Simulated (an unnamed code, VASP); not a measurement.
# Two plane-wave programs on AsP

Contents of POSCAR:

```
AsP
1.0
    3.4850021633      0.0000000000      0.0000000000
   -1.7425010816      2.9734979366      0.0000000000
    0.0000000000      0.0000000000     26.2827734898
P As
1 1
Direct
    0.3329378682      0.6658757365      0.3224197433
    0.6670621318      0.3341242635      0.3716237050
```

File INCAR.step1:

```
SYSTEM = AsP
PREC = Accurate
ENCUT = 400
EDIFF = 1E-5
ISMEAR = 0
SIGMA = 0.01
LREAL = .False.
LASPH = .True.
NELM = 120
ALGO = Normal
ISIF = 2
LWAVE = .True.
LDIPOL = .True.
IDIPOL = 3
DIPOL = 0.5 0.5 0.347
NBANDS = 12
GGA = PE
GGA_COMPAT = .False.
NELMDL = -8
```

File INCAR.step2:

```
SYSTEM = AsP
PREC = Accurate
ENCUT = 400
EDIFF = 1E-6
ISMEAR = 0
SIGMA = 0.01
LREAL = .False.
LASPH = .True.
NELM = 120
ALGO = Normal
ISIF = 2
LWAVE = .False.
LCHARG = .True.
LDIPOL = .True.
IDIPOL = 3
DIPOL = 0.5 0.5 0.347
GGA = PE
LHFCALC = .True.
HFSCREEN = 0.2079
PRECFOCK = Normal
LELF = .True.
LVHAR = .True.
LVACPOTAV = .True.
NBANDS = 12
ISTART = 1
GGA_COMPAT = .False.
```

KPOINTS

```
Automatic mesh
0
Gamma
  6 6 1
  0 0 0
```

Input for the unnamed code:

```yaml
crystal:
  lattice:
    - [3.4850021633, 0.0, 0.0]
    - [-1.7425010816, 2.9734979366, 0.0]
    - [0.0, 0.0, 26.2827734898]
  atoms:
    - { symbol: P, position: [0.3329378682, 0.6658757365, 0.3224197433] }
    - { symbol: As, position: [0.6670621318, 0.3341242635, 0.371623705] }
  periodic: [true, true, false]
kpoints:
  mp_grid: { grid: [6, 6, 1] }
  band_path:
    path:
      - [0.0, 0.0, 0.0]
      - [0.5, 0.0, 0.0]
      - [0.3333333333, 0.3333333333, 0.0]
      - [0.3, 0.0, 0.0]
      - [-0.130208, 0.286458, 0.0]
      - [0.0, 0.328125, 0.0]
    npoints: 1
hamiltonian:
  xc: hse06
scf:
  occupations: { method: fixed }
  n_extra_bands: 4
output:
  forces: true
  stress: true
  eigenvalues: true
  write_density: true
  write_potential: true
  elf: true
  volumetric_format: npy
```

Change from the starting cell: uniaxial_x strain +1.5%.

Alike in both runs: task single point; functional HSE06; k mesh 6 × 6 × 1; no spin polarisation.

|  | VASP | unnamed code |
| --- | --- | --- |
| version | VASP 6.6.1 | unnamed code |
| potentials or method | VASP PAW PBE potentials, release 64 (P, As) | plane waves, PAW |
| plane-wave cutoff (eV) | 400 | 420 |
| occupations | gaussian, width 0.01 eV | fixed |
| valence electrons in the cell | 10 | 20 |

VASP gave:

- gap on the k mesh at the Fermi level (eV): 2.50
- rms of the force components (eV/Å): 0.096

Question: Which values does the unnamed code return?

Answer: gap on the k mesh at the Fermi level (eV): 2.49; rms of the force components (eV/Å): 0.077.

Atom by atom the forces differ by 0.019 eV/Å (rms over components). VASP's potentials hold 10 valence electrons a cell and the unnamed code's 20, so a difference there can come from the potentials and not from the codes. The unnamed code's warnings: stress exchange threshold loose, stress scf threshold loose.

How long it took:

- unnamed code: 79 s of wall time on 4 threads of an Arm Neoverse V1, started by `dft run input.yaml --threads 4 --pin off --max-ram 5529MiB --backend cpu --events-out ev --progress --plain --runs-dir out`.

Each run was timed once on a shared host, so it is rough. A time includes anything else that the run computed. The unnamed code was a development build.
